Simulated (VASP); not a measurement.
# CaF in VASP: further runs, part 2 of 2

VASP 6.6.1. The steps go on from the part before.

**3. Single point, PBE**

This run uses another cell than the first one, of 18.75 Å³/atom.

Contents of INCAR:

```
SYSTEM = CaF
  PREC = Accurate
  ENCUT = 520
  EDIFF = 1E-6
  ISMEAR = 0
  SIGMA = 0.1
  LREAL = .False.
  LASPH = .True.
  NELM = 80
  ALGO = Normal
  ISIF = 2
  LWAVE = .False.
  LCHARG = .False.
  GGA = PE
  NBANDS = 16
```

Contents of KPOINTS:

```
regular mesh
0
Gamma
  18 18 18
  0 0 0
```

Contents of POSCAR:

```
CaF
1.0
    0.0000000000      2.6567012298      2.6567012298
    2.6567012298      0.0000000000      2.6567012298
    2.6567012298      2.6567012298      0.0000000000
Ca F
1 1
Direct
    0.5000000000      0.5000000000      0.5000000000
    0.0000000000      0.0000000000      0.0000000000
```

Potentials or basis: VASP PAW PBE potentials, release 64 (Ca_sv, F).

The run is started by

```
> cat potpaw_PBE.64/Ca_sv/POTCAR potpaw_PBE.64/F/POTCAR > POTCAR
> mpirun -np 1 vasp_std > vasp.out
```

OUTCAR:

```text
SYSTEM = CaF
   PREC = Accurate
   ENCUT = 520
   EDIFF = 1E-6
   ISMEAR = 0
   LREAL = .False.
   LASPH = .True.
   NELM = 80
   ISIF = 2
   GGA = PE

 ion  position               nearest neighbor table
   1  0.500  0.500  0.500-
   2  0.000  0.000  0.000-

  LATTYP: Found a face centered cubic cell.
 ALAT       =     5.3134024596

  Lattice vectors:

 A1 = (   0.0000000000,   2.6567012298,   2.6567012298)
 A2 = (   2.6567012298,   0.0000000000,   2.6567012298)
 A3 = (   2.6567012298,   2.6567012298,   0.0000000000)

Analysis of symmetry for initial positions (statically):
=====================================================================
 Subroutine PRICEL returns:
 Original cell was already a primitive cell.

 Routine SETGRP: Setting up the symmetry group for a
 face centered cubic supercell.

 Subroutine GETGRP returns: Found 48 space group operations
 (whereof 48 operations were pure point group operations)
 out of a pool of 48 trial point group operations.

The static configuration has the point symmetry O_h .

Analysis of symmetry for dynamics (positions and initial velocities):
=====================================================================
 Subroutine PRICEL returns:
 Original cell was already a primitive cell.

 Routine SETGRP: Setting up the symmetry group for a
 face centered cubic supercell.

 Subroutine GETGRP returns: Found 48 space group operations
 (whereof 48 operations were pure point group operations)
 out of a pool of 48 trial point group operations.

The dynamic configuration has the point symmetry O_h .

 Subroutine INISYM returns: Found 48 space group operations
 (whereof 48 operations are pure point group operations),
 and found     1 'primitive' translations

----------------------------------------------------------------------------------------

                                     Primitive cell

  volume of cell :      37.5023

  direct lattice vectors                    reciprocal lattice vectors
     0.000000000  2.656701230  2.656701230    -0.188203323  0.188203323  0.188203323
     2.656701230  0.000000000  2.656701230     0.188203323 -0.188203323  0.188203323
     2.656701230  2.656701230  0.000000000     0.188203323  0.188203323 -0.188203323

  length of vectors
     3.757142910  3.757142910  3.757142910     0.325977718  0.325977718  0.325977718

  position of ions in fractional coordinates (direct lattice)
     0.500000000  0.500000000  0.500000000
     0.000000000  0.000000000  0.000000000

  ion indices of the primitive-cell ions
   primitive index   ion index
                 1           1
                 2           2

----------------------------------------------------------------------------------------

 KPOINTS: regular mesh

Automatic generation of k-mesh.
 Grid dimensions read from file:
 generate k-points for:   18   18   18

 Generating k-lattice:

  Cartesian coordinates                     Fractional coordinates (reciprocal lattice)
    -0.010455740  0.010455740  0.010455740     0.055555556  0.000000000  0.000000000
     0.010455740 -0.010455740  0.010455740     0.000000000  0.055555556  0.000000000
     0.010455740  0.010455740 -0.010455740     0.000000000  0.000000000  0.055555556

  Length of vectors
     0.018109873  0.018109873  0.018109873

  Shift w.r.t. Gamma in fractional coordinates (k-lattice)
     0.000000000  0.000000000  0.000000000

 Subroutine IBZKPT returns following result:
 ===========================================

 Found    195 irreducible k-points:

 Following reciprocal coordinates:
            Coordinates               Weight
  0.000000  0.000000  0.000000      1.000000
  0.055556  0.000000  0.000000      8.000000
  0.111111  0.000000  0.000000      8.000000
  0.166667  0.000000  0.000000      8.000000
  0.222222  0.000000  0.000000      8.000000
  0.277778  0.000000  0.000000      8.000000
[... 16 lines left out ...]
 -0.277778  0.055556  0.000000     24.000000
 -0.222222  0.055556  0.000000     24.000000
 [... further k-points ...]
   k-points           NKPTS =    195   k-points in BZ     NKDIM =    195   number of bands    NBANDS=     16
   number of dos      NEDOS =    301   number of ions     NIONS =      2
   total plane-waves  NPLWV =  21952
   dimension x,y,z NGX =    28 NGY =   28 NGZ =   28
   dimension x,y,z NGXF=    56 NGYF=   56 NGZF=   56
   ions per type =               1   1
   NGX,Y,Z   is equivalent  to a cutoff of  12.39, 12.39, 12.39 a.u.
   NGXF,Y,Z  is equivalent  to a cutoff of  24.78, 24.78, 24.78 a.u.
 SYSTEM =  CaF
   PREC   = accura    normal or accurate (medium, high low for compatibility)
   ISTART =      0    job   : 0-new  1-cont  2-samecut
   ICHARG =      2    charge: 1-file 2-atom 10-const
   ISPIN  =      1    spin polarized calculation?
   LNONCOLLINEAR =      F non collinear calculations
   LSORBIT =      F    spin-orbit coupling
   LASPH  =      T    aspherical Exc in radial PAW
   ENCUT  =  520.0 eV  38.22 Ry    6.18 a.u.   6.99  6.99  6.99*2*pi/ulx,y,z
   NELM   =     80;   NELMIN=  2; NELMDL= -5     # of ELM steps
   EDIFF  = 0.1E-05   stopping-criterion for ELM
   LREAL  =      F    real-space projection
   EDIFFG = 0.1E-04   stopping-criterion for IOM
   NSW    =      0    number of steps for IOM
   IBRION =     -1    ionic relax: 0-MD 1-quasi-New 2-CG
   NFREE  =      0    steps in history (QN), initial steepest desc. (CG)
   ISIF   =      2    stress and relaxation
   ISYM   =      2    0-nonsym 1-usesym 2-fastsym
   POTIM  = 0.5000    time-step for ionic-motion
   TEBEG  =    0.0;   TEEND  =   0.0 temperature during run
   PSTRESS=    0.0 pullay stress
   NELECT =      17.0000    total number of electrons
   NUPDOWN=      -1.0000    fix difference up-down
   EMIN   =  10.00;   EMAX   =-10.00  energy-range for DOS
   EFERMI =   0.00;   METHOD = LEGACY
   ISMEAR =     0;   SIGMA  =   0.10  broadening in eV -4-tet -1-fermi 0-gaus
   EFERMI_NEDOS =   21; number of points for ismear=-14 and -15
   IALGO  =     38    algorithm
   IMIX   =      4    mixing-type and parameters
     AMIX     =   0.40;   BMIX     =  1.00
     AMIX_MAG =   1.60;   BMIX_MAG =  1.00
  volume/ion in A,a.u.               =      18.75       126.54
  Fermi-wavevector in a.u.,A,eV,Ry     =   1.257588  2.376497 21.517993  1.581528
  Thomas-Fermi vector in A             =   2.391240
   LORBIT       =      0    0 simple, 1 ext, 2 COOP (PROOUT), +10 PAW based schemes
   GGA     = PE    functional components
   LHFCALC =     F    Hartree Fock is set to
   AEXX    =    0.0000 exact exchange contribution
   IVDW    =     0    specifies the selected vdW correction
   LEPSILON=     F    determine dielectric tensor
   LRPA    =     F    only Hartree local field effects (RPA)
 non-spin polarized calculation
 Gauss-broadening in eV      SIGMA  =   0.10
  energy-cutoff  :      520.00
  volume of cell :       37.50
 maximum number of plane-waves:      1022
   NGX = 13   NGY = 13   NGZ = 13

 number of electron      17.0000012 magnetization

 Free energy of the ion-electron system (eV)
  ---------------------------------------------------
  ext. energy  EPLUGINS =         0.00000000
  ---------------------------------------------------
  free energy    TOTEN  =        -8.35402075 eV

  energy without entropy =       -8.34623067  energy(sigma->0) =       -8.35012571

 E-fermi :   5.0045     XC(G=0):  -9.2178

 val. band max:        5.0004048103   @ k =  -0.3889   0.4444   0.1667
 cond. band min:       5.0094180377   @ k =  -0.3333   0.4444   0.1111
 fundamental gap:      0.0090132274
 Fermi energy:         5.0044933751

 k-point     1 :       0.0000    0.0000    0.0000
  band No.  band energies     occupation
      1     -37.7451      2.00000
      2     -20.9900      2.00000
      3     -18.6580      2.00000
      4     -18.6580      2.00000
      5     -18.6580      2.00000
      6      -2.3172      2.00000
[... 8 lines left out ...]
     15      13.4998      0.00000
     16      19.2431      0.00000

 k-point     2 :       0.0556    0.0000    0.0000
  band No.  band energies     occupation
      1     -37.7443      2.00000
      2     -20.9951      2.00000
      3     -18.6588      2.00000
      4     -18.6588      2.00000
      5     -18.6561      2.00000
      6      -2.3585      2.00000
[... 8 lines left out ...]
     15      13.5892      0.00000
     16      18.7941      0.00000
[... 387 lines left out ...]
      5     -18.6197      2.00000
      6      -3.0285      2.00000
[... 8 lines left out ...]
     15      12.8777      0.00000
     16      15.5536      0.00000

 k-point    24 :      -0.2222    0.0556    0.0000
  band No.  band energies     occupation
      1     -37.7317      2.00000
      2     -21.0659      2.00000
      3     -18.6789      2.00000
      4     -18.6661      2.00000
      5     -18.6279      2.00000
      6      -2.8752      2.00000
[... 8 lines left out ...]
     15      13.6168      0.00000
     16      16.0498      0.00000

 [... further k-points ...]
[... 5 lines left out ...]
  --------------------------------------------------------------------------------------
  -------------------------------------------------------------------------------------
  Total       -0.0016466     -0.0016466     -0.0016466      0.0000000      0.0000000      0.0000000
  in kB       -0.0703456     -0.0703456     -0.0703456      0.0000000      0.0000000      0.0000000
  external PRESSURE =      -0.0703456 kB  Pullay stress =       0.0000000 kB

 VOLUME and BASIS-vectors are now :
 -----------------------------------------------------------------------------
  energy-cutoff  :      520.00
  volume of cell :       37.50
      direct lattice vectors                 reciprocal lattice vectors
     0.000000000  2.656701230  2.656701230    -0.188203323  0.188203323  0.188203323
     2.656701230  0.000000000  2.656701230     0.188203323 -0.188203323  0.188203323
     2.656701230  2.656701230  0.000000000     0.188203323  0.188203323 -0.188203323

 POSITION                                       TOTAL-FORCE (eV/Angst)
 -----------------------------------------------------------------------------------
      2.65670      2.65670      2.65670        -0.000000     -0.000000      0.000000
      0.00000      0.00000      0.00000         0.000000      0.000000     -0.000000
 -----------------------------------------------------------------------------------
    total drift:                                0.000000      0.000000      0.000000

  FREE ENERGIE OF THE ION-ELECTRON SYSTEM (eV)
  ---------------------------------------------------
  free  energy   TOTEN  =        -8.3540207545 eV

  energy  without entropy=       -8.3462306733  energy(sigma->0) =       -8.35012571
```

OSZICAR:

```text
N       E                     dE             d eps       ncg     rms          rms(c)
DAV:   1     0.121642331341E+03    0.12164E+03   -0.79844E+03  6240   0.982E+02
DAV:   2    -0.279844242809E+01   -0.12444E+03   -0.11810E+03  7792   0.278E+02
DAV:   3    -0.886425082930E+01   -0.60658E+01   -0.59738E+01  9992   0.532E+01
DAV:   4    -0.894930211258E+01   -0.85051E-01   -0.84795E-01  7328   0.516E+00
DAV:   5    -0.895025596641E+01   -0.95385E-03   -0.95382E-03  8032   0.450E-01    0.531E+00
DAV:   6    -0.839439490692E+01    0.55586E+00   -0.20977E+00  7272   0.960E+00    0.253E+00
DAV:   7    -0.836336438360E+01    0.31031E-01   -0.10409E-01  6536   0.299E+00    0.130E+00
DAV:   8    -0.835389868175E+01    0.94657E-02   -0.23756E-02  7864   0.172E+00    0.122E-01
DAV:   9    -0.835393328829E+01   -0.34607E-04   -0.74593E-04  8720   0.207E-01    0.521E-02
DAV:  10    -0.835400909935E+01   -0.75811E-04   -0.66191E-05  8920   0.643E-02    0.158E-02
DAV:  11    -0.835402080275E+01   -0.11703E-04   -0.19627E-05  7328   0.380E-02    0.520E-03
DAV:  12    -0.835402075446E+01    0.48284E-07   -0.12786E-06  6488   0.102E-02
   1 F= -.83540208E+01 E0= -.83501257E+01  d E =-.779008E-02
```

stdout:

```text
POSCAR found type information on POSCAR CaF
 POSCAR found :  2 types and       2 ions
 scaLAPACK will be used
 LDA part: xc-table for (Slater+PW92), standard interpolation
 POSCAR, INCAR and KPOINTS ok, starting setup
 FFT: planning ... GRIDC
 FFT: planning ... GRID_SOFT
 FFT: planning ... GRID
 WAVECAR not read
 entering main loop
```

It took 71 s on 1 thread of Intel Xeon 8481C, shared host; peak memory 0.25 GiB.

Results:

```
Free energy            : -8.3540 eV
Pressure               : 0.0 GPa
Band gap on the k mesh : zero (an odd number of electrons rules out a gap without spin polarisation)
```

Levels at points of the mesh, in eV from the Fermi level:
| k point | band 6 | band 7 | band 8 | band 9 | band 10 | band 11 | band 12 | band 13 |
| --- | --- | --- | --- | --- | --- | --- | --- | --- |
| (0.00, 0.00, 0.00) | -7.32 | -7.32 | -7.32 | -2.82 | 1.33 | 1.33 | 1.33 | 2.52 |
| (0.50, 0.00, 0.00) | -8.33 | -7.67 | -7.67 | 0.25 | 1.37 | 2.42 | 2.42 | 3.83 |
| (0.50, 0.50, 0.00) | -7.91 | -7.50 | -7.50 | -0.70 | 1.23 | 2.79 | 3.34 | 3.68 |

Caveat: an odd number of electrons without spin polarisation forces a metal; a magnetic or distorted state may lie lower.

**4. Single point, PBE, collinear spin**

Contents of INCAR:

```
PREC = Accurate
ENCUT = 520
EDIFF = 1E-6
ISMEAR = 0
SIGMA = 0.1
LREAL = False
LASPH = True
NELM = 150
ALGO = Normal
ISIF = 2
LWAVE = False
LCHARG = False
ISPIN = 2
MAGMOM = 0 1
LORBIT = 11
GGA = PE
NBANDS = 20
```

Contents of KPOINTS:

```
regular mesh
0
Gamma
  6 6 6
```

Contents of POSCAR:

```
CaF
1.0
    0.0000000000      2.6441067581      2.6441067581
    2.6441067581      0.0000000000      2.6441067581
    2.6441067581      2.6441067581      0.0000000000
Ca F
1 1
Direct
    0.5000000000      0.5000000000      0.5000000000
    0.0000000000      0.0000000000      0.0000000000
```

The run is started by

```
> cat potpaw_PBE.64/Ca_sv/POTCAR potpaw_PBE.64/F/POTCAR > POTCAR
> mpirun -np 1 vasp_std > vasp.out
```

It took 20 s on 1 thread of Intel Xeon 8481C, shared host; peak memory 0.18 GiB.

It converged, with:

```
Free energy                                           : -8.3707 eV
Pressure                                              : 0.0 GPa
Net moment                                            : 0.00 μB per cell
Valence electrons inside the program's atomic spheres : Ca 8.15; F 6.05
```

Levels at points of the mesh, in eV from the Fermi level:
Spin up:
| k point | band 6 | band 7 | band 8 | band 9 | band 10 | band 11 | band 12 | band 13 |
| --- | --- | --- | --- | --- | --- | --- | --- | --- |
| (0.00, 0.00, 0.00) | -7.46 | -7.46 | -7.46 | -2.85 | 1.30 | 1.30 | 1.30 | 2.50 |
| (0.50, 0.00, 0.00) | -8.48 | -7.81 | -7.81 | 0.22 | 1.37 | 2.41 | 2.41 | 3.85 |
| (0.50, 0.50, 0.00) | -8.05 | -7.63 | -7.63 | -0.77 | 1.22 | 2.79 | 3.34 | 3.69 |
Spin down:
```csv
k point,band 6,band 7,band 8,band 9,band 10,band 11,band 12,band 13
"(0.00, 0.00, 0.00)",-7.46,-7.46,-7.46,-2.85,1.30,1.30,1.30,2.50
"(0.50, 0.00, 0.00)",-8.48,-7.81,-7.81,0.22,1.37,2.41,2.41,3.85
"(0.50, 0.50, 0.00)",-8.05,-7.63,-7.63,-0.77,1.22,2.79,3.34,3.69
```

**5. Summary**

| spin | cell | k mesh | gap on the mesh (eV) | pressure (GPa) |
| --- | --- | --- | --- | --- |
| off | a = 3.740 Å, angles 60.0°, 2 atoms | 6 × 6 × 6 | none | 0.0 |
| off | a = 3.757 Å, angles 60.0°, 2 atoms | 18 × 18 × 18 | none | 0.0 |
| collinear | a = 3.739 Å, angles 60.0°, 2 atoms | 6 × 6 × 6 | none | 0.0 |

Alike in all rows: task single point; level PBE; potentials or basis VASP PAW PBE potentials, release 64 (Ca_sv, F); cutoff (eV) 520; smearing gaussian 0.1 eV.

Caveats: an odd number of electrons without spin polarisation forces a metal (at least some runs); a magnetic or distorted state may lie lower (at least some runs).

Absolute energies hang on the potentials; compare differences alone.

The gap in the log of VASP goes by the Fermi energy; the results here count the filled bands.